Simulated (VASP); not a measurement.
# AlBH (P1) in VASP: single point with r2SCAN

Aim: the single point of AlBH with r2SCAN.

All numbers are computed with VASP 6.6.1; they aren't measurements. Logs are shortened: lines on timing, memory, paths and dates and some standing lists are left out, and cuts for length are marked.

## (1) The cell of the first run

The typed cell holds 6 atoms: a = 2.966 Å, b = 6.326 Å, c = 2.654 Å, α = 90.97°, β = 84.77°, γ = 78.52°.

## (2) Single point, r2SCAN

File POSCAR:

```
AlBH
1.0
    2.9623212600      0.0513675700     -0.1294136900
    1.3696040800     -6.1753361500      0.0513616200
    0.1253879900      0.0517823500     -2.6505594900
H Al B
2 2 2
Direct
    0.9310500000      0.1783500000      0.7541430000
    0.0738110000      0.8254950000      0.2363610000
    0.3027160000      0.3957000000      0.2859060000
    0.7245370000      0.5961370000      0.6938730000
    0.4636380000      0.0796760000      0.2247330000
    0.5391710000      0.9243990000      0.7326690000
```

File INCAR.step1:

```
PREC = Accurate
ENCUT = 550
ISMEAR = -1
SIGMA = 0.0478
LREAL = False
LASPH = True
NELM = 120
NBANDS = 16
GGA = PE
ALGO = Normal
EDIFF = 1E-5
LWAVE = True
LCHARG = False
GGA_COMPAT = False
```

File INCAR.step2:

```
PREC = Accurate
ENCUT = 550
EDIFF = 1E-6
ISMEAR = -1
SIGMA = 0.0478
LREAL = False
LASPH = True
NELM = 120
ALGO = Normal
ISIF = 2
LWAVE = False
LCHARG = True
METAGGA = R2SCAN
LMIXTAU = True
LELF = True
LVHAR = True
NBANDS = 16
ISTART = 1
GGA_COMPAT = False
```

File KPOINTS:

```
Automatic mesh
0
Gamma
  6 3 7
  0 0.5 0
```

Potentials or basis: VASP PAW PBE potentials, release 64 (H, Al, B).

Launch:

```
$ cat potpaw_PBE.64/H/POTCAR potpaw_PBE.64/Al/POTCAR potpaw_PBE.64/B/POTCAR > POTCAR
$ cp INCAR.step1 INCAR
$ mpirun -np 1 vasp_std > vasp.out
$ cp INCAR.step2 INCAR
$ mpirun -np 1 vasp_std > vasp.out
```

OUTCAR:

```text
PREC = Accurate
   ENCUT = 550
   EDIFF = 1E-6
   ISMEAR = -1
   LREAL = False
   LASPH = True
   NELM = 120
   ISIF = 2
   METAGGA = R2SCAN
   ISTART = 1

 ion  position               nearest neighbor table
   1  0.931  0.178  0.754-
   2  0.074  0.825  0.236-
   3  0.303  0.396  0.286-   5 1.96   4 2.11   4 2.28   4 2.45   4 2.59
   4  0.725  0.596  0.694-   6 2.04   3 2.11   3 2.28   3 2.45   3 2.59
   5  0.464  0.080  0.225-   6 1.59   6 1.69   3 1.96
   6  0.539  0.924  0.733-   5 1.59   5 1.69   4 2.04

  LATTYP: Found a triclinic cell.
 ALAT       =     2.6540288563
 B/A-ratio  =     1.4300178019
 C/A-ratio  =     3.4978596555
 COS(alpha) =     0.0158474291
 COS(beta)  =     0.5893499233
 COS(gamma) =     0.6280988822

  Lattice vectors:

 A1 = (  -0.1253879900,  -0.0517823500,   2.6505594900)
 A2 = (   2.8369332700,  -0.0004147800,   2.5211458000)
 A3 = (  -4.5827013200,   6.0204038800,   5.3791710500)

Analysis of symmetry for initial positions (statically):
=====================================================================
 Subroutine PRICEL returns:
 Original cell was already a primitive cell.

 Routine SETGRP: Setting up the symmetry group for a
 triclinic supercell.

 Subroutine GETGRP returns: Found  1 space group operations
 (whereof  1 operations were pure point group operations)
 out of a pool of  2 trial point group operations.

The static configuration has the point symmetry C_1 .

Analysis of symmetry for dynamics (positions and initial velocities):
=====================================================================
 Subroutine PRICEL returns:
 Original cell was already a primitive cell.

 Routine SETGRP: Setting up the symmetry group for a
 triclinic supercell.

 Subroutine GETGRP returns: Found  1 space group operations
 (whereof  1 operations were pure point group operations)
 out of a pool of  2 trial point group operations.

The dynamic configuration has the point symmetry C_1 .

 Subroutine INISYM returns: Found  1 space group operations
 (whereof  1 operations are pure point group operations),
 and found     1 'primitive' translations

----------------------------------------------------------------------------------------

                                     Primitive cell

  volume of cell :      48.5571

  direct lattice vectors                    reciprocal lattice vectors
     2.962321260  0.051367570 -0.129413690     0.337034870  0.074894447  0.017407017
     1.369604080 -6.175336150  0.051361620     0.002665963 -0.161368402 -0.003026439
     0.125387990  0.051782350 -2.650559490    -0.016404083 -0.006783666 -0.378187380

  length of vectors
     2.965591640  6.325601151  2.654028856     0.345694498  0.161418797  0.378603759

  position of ions in fractional coordinates (direct lattice)
     0.931050000  0.178350000  0.754143000
     0.073811000  0.825495000  0.236361000
     0.302716000  0.395700000  0.285906000
     0.724537000  0.596137000  0.693873000
     0.463638000  0.079676000  0.224733000
     0.539171000  0.924399000  0.732669000

  ion indices of the primitive-cell ions
   primitive index   ion index
                 1           1
                 2           2
                 3           3
                 4           4
                 5           5
                 6           6

----------------------------------------------------------------------------------------

 KPOINTS: Automatic mesh

Automatic generation of k-mesh.
 Grid dimensions read from file:
 generate k-points for:    6    3    7

 Generating k-lattice:

  Cartesian coordinates                     Fractional coordinates (reciprocal lattice)
     0.056172478  0.012482408  0.002901170     0.166666667 -0.000000000  0.000000000
     0.000888654 -0.053789467 -0.001008813    -0.000000000  0.333333333 -0.000000000
    -0.002343440 -0.000969095 -0.054026769     0.000000000 -0.000000000  0.142857143

  Length of vectors
     0.057615750  0.053806266  0.054086251

  Shift w.r.t. Gamma in fractional coordinates (k-lattice)
     0.000000000  0.500000000  0.000000000

 Subroutine IBZKPT returns following result:
 ===========================================

 Found     64 irreducible k-points:

 Following reciprocal coordinates:
            Coordinates               Weight
 -0.000000  0.166667  0.000000      2.000000
  0.166667  0.166667  0.000000      2.000000
  0.333333  0.166667  0.000000      2.000000
  0.500000  0.166667  0.000000      2.000000
 -0.333333  0.166667 -0.000000      2.000000
 -0.166667  0.166667  0.000000      2.000000
[... 16 lines left out ...]
  0.000000 -0.166667  0.142857      2.000000
  0.166667 -0.166667  0.142857      2.000000
 [... further k-points ...]
   k-points           NKPTS =     64   k-points in BZ     NKDIM =     64   number of bands    NBANDS=     16
   number of dos      NEDOS =    301   number of ions     NIONS =      6
   total plane-waves  NPLWV =  23040
   dimension x,y,z NGX =    24 NGY =   48 NGZ =   20
   dimension x,y,z NGXF=    48 NGYF=   96 NGZF=   40
   ions per type =               2   2   2
   NGX,Y,Z   is equivalent  to a cutoff of  13.45, 12.62, 12.53 a.u.
   NGXF,Y,Z  is equivalent  to a cutoff of  26.91, 25.23, 25.06 a.u.
 SYSTEM =  unknown system
   PREC   = accura    normal or accurate (medium, high low for compatibility)
   ISTART =      1    job   : 0-new  1-cont  2-samecut
   ICHARG =      0    charge: 1-file 2-atom 10-const
   ISPIN  =      1    spin polarized calculation?
   LNONCOLLINEAR =      F non collinear calculations
   LSORBIT =      F    spin-orbit coupling
   LASPH  =      T    aspherical Exc in radial PAW
   ENCUT  =  550.0 eV  40.42 Ry    6.36 a.u.   5.67 12.10  5.08*2*pi/ulx,y,z
   NELM   =    120;   NELMIN=  2; NELMDL=  0     # of ELM steps
   EDIFF  = 0.1E-05   stopping-criterion for ELM
   LREAL  =      F    real-space projection
   EDIFFG = 0.1E-04   stopping-criterion for IOM
   NSW    =      0    number of steps for IOM
   IBRION =     -1    ionic relax: 0-MD 1-quasi-New 2-CG
   NFREE  =      0    steps in history (QN), initial steepest desc. (CG)
   ISIF   =      2    stress and relaxation
   ISYM   =      2    0-nonsym 1-usesym 2-fastsym
   POTIM  = 0.5000    time-step for ionic-motion
   TEBEG  =    0.0;   TEEND  =   0.0 temperature during run
   PSTRESS=    0.0 pullay stress
   NELECT =      14.0000    total number of electrons
   NUPDOWN=      -1.0000    fix difference up-down
   EMIN   =  10.00;   EMAX   =-10.00  energy-range for DOS
   EFERMI =   0.00;   METHOD = LEGACY
   ISMEAR =    -1;   SIGMA  =   0.05  broadening in eV -4-tet -1-fermi 0-gaus
   EFERMI_NEDOS =   21; number of points for ismear=-14 and -15
   IALGO  =     38    algorithm
   IMIX   =      4    mixing-type and parameters
     AMIX     =   0.40;   BMIX     =  1.00
     AMIX_MAG =   1.60;   BMIX_MAG =  1.00
  volume/ion in A,a.u.               =       8.09        54.61
  Fermi-wavevector in a.u.,A,eV,Ry     =   1.081517  2.043770 15.914443  1.169679
  Thomas-Fermi vector in A             =   2.217535
   LORBIT       =      0    0 simple, 1 ext, 2 COOP (PROOUT), +10 PAW based schemes
   METAGGA = R2SCAN    functional components
   LHFCALC =     F    Hartree Fock is set to
   AEXX    =    0.0000 exact exchange contribution
   IVDW    =     0    specifies the selected vdW correction
   LEPSILON=     F    determine dielectric tensor
   LRPA    =     F    only Hartree local field effects (RPA)
 non-spin polarized calculation
  energy-cutoff  :      550.00
  volume of cell :       48.56
 maximum number of plane-waves:      1439
   NGX = 11   NGY = 25   NGZ = 11

 number of electron      14.0000001 magnetization

 Free energy of the ion-electron system (eV)
  ---------------------------------------------------
  ext. energy  EPLUGINS =         0.00000000
  ---------------------------------------------------
  free energy    TOTEN  =       -27.13625572 eV

  energy without entropy =      -27.12474605  energy(sigma->0) =      -27.13050089

 E-fermi :   7.2403     XC(G=0): -11.7692

 val. band max:        7.2178442656   @ k =   0.5000   0.1667   0.1429
 cond. band min:       7.2981446638   @ k =   0.3333   0.1667   0.1429
 fundamental gap:      0.0803003982
 Fermi energy:         7.2403211099

 k-point     1 :      -0.0000    0.1667    0.0000
  band No.  band energies     occupation
      1      -6.7996      2.00000
      2      -4.1975      2.00000
      3      -1.7571      2.00000
      4       4.8004      2.00000
      5       7.7812      0.00002
      6       8.0752      0.00000
[... 8 lines left out ...]
     15      18.3305      0.00000
     16      18.7307      0.00000

 k-point     2 :       0.1667    0.1667    0.0000
  band No.  band energies     occupation
      1      -6.4124      2.00000
      2      -3.3437      2.00000
      3      -1.8413      2.00000
      4       4.2381      2.00000
      5       6.0142      2.00000
      6       6.3307      2.00000
[... 8 lines left out ...]
     15      17.9255      0.00000
     16      19.3080      0.00000

 k-point     3 :       0.3333    0.1667    0.0000
  band No.  band energies     occupation
      1      -5.1226      2.00000
      2      -1.8147      2.00000
      3      -0.8726      2.00000
      4       1.0143      2.00000
      5       2.1401      2.00000
      6       6.6316      1.99999
[... 8 lines left out ...]
     15      19.6076      0.00000
     16      20.1257      0.00000
[... 362 lines left out ...]
 k-point    23 :       0.0000   -0.1667    0.1429
  band No.  band energies     occupation
      1      -6.4115      2.00000
      2      -3.7270      2.00000
      3      -1.4456      2.00000
      4       5.0855      2.00000
      5       6.2541      2.00000
      6       8.0966      0.00000
[... 8 lines left out ...]
     15      19.5523      0.00000
     16      19.7921      0.00000

 k-point    24 :       0.1667   -0.1667    0.1429
  band No.  band energies     occupation
      1      -5.9618      2.00000
      2      -3.7322      2.00000
      3      -0.5211      2.00000
      4       4.1595      2.00000
      5       5.9395      2.00000
      6       6.6920      1.99998
[... 8 lines left out ...]
     15      18.4659      0.00000
     16      19.3296      0.00000

 [... further k-points ...]

------------------------ aborting loop because EDIFF is reached ----------------------------------------

  FORCE on cell =-STRESS in cart. coord.  units (eV):
  Direction    XX          YY          ZZ          XY          YZ          ZX
  --------------------------------------------------------------------------------------
  -------------------------------------------------------------------------------------
  Total        8.1707495     15.5513919     12.2916496      1.4515447      5.5936788      1.3480839
  in kB      269.5999019    513.1296346    405.5720367     47.8947871    184.5675536     44.4810230
  external PRESSURE =     396.1005244 kB  Pullay stress =       0.0000000 kB

 VOLUME and BASIS-vectors are now :
 -----------------------------------------------------------------------------
  energy-cutoff  :      550.00
  volume of cell :       48.56
      direct lattice vectors                 reciprocal lattice vectors
     2.962321260  0.051367570 -0.129413690     0.337034870  0.074894447  0.017407017
     1.369604080 -6.175336150  0.051361620     0.002665963 -0.161368402 -0.003026439
     0.125387990  0.051782350 -2.650559490    -0.016404083 -0.006783666 -0.378187380

 POSITION                                       TOTAL-FORCE (eV/Angst)
 -----------------------------------------------------------------------------------
      3.09690     -1.01449     -2.11023        -0.007051      0.048651     -0.142786
      1.37889     -5.08168     -0.59364        -0.098214     -0.110489     -0.246992
      1.47454     -2.41323     -0.77666         0.976586      3.708042      2.824146
      3.04979     -3.60820     -1.90230        -0.966201     -4.740478     -2.908264
      1.51075     -0.45657     -0.65158         0.024016      0.503816     -0.383810
      2.95513     -5.64284     -1.96428         0.070864      0.590457      0.857707
 -----------------------------------------------------------------------------------
    total drift:                               -0.000631      0.006137      0.000501

  FREE ENERGIE OF THE ION-ELECTRON SYSTEM (eV)
  ---------------------------------------------------
  free  energy   TOTEN  =       -27.1362557219 eV

  energy  without entropy=      -27.1247460507  energy(sigma->0) =      -27.13050089
```

It took 76 s on 1 thread of Intel Xeon 8481C, shared host; peak memory 0.2 GiB.

What came out:

```yaml
Free_energy: -27.1363 eV
Pressure: 39.6 GPa
Largest_force: 5.645 eV/Å
Band_gap_on_the_k_mesh: zero (bands 7 and 8 overlap by 4.79 eV)
```

Forces on the atoms (eV/Å):
```
H   -0.007  0.049 -0.143
H   -0.098 -0.110 -0.247
Al   0.977  3.708  2.824
Al  -0.966 -4.740 -2.908
B    0.024  0.504 -0.384
B    0.071  0.590  0.858
```

Caveat: the k points lie up to 0.36 Å⁻¹ apart, too coarse for converged energies and pressures of a metal; the PAW data sets were made with another functional, which shifts forces and pressure a little.

The gap in the log of VASP goes by the Fermi energy; the results here count the filled bands.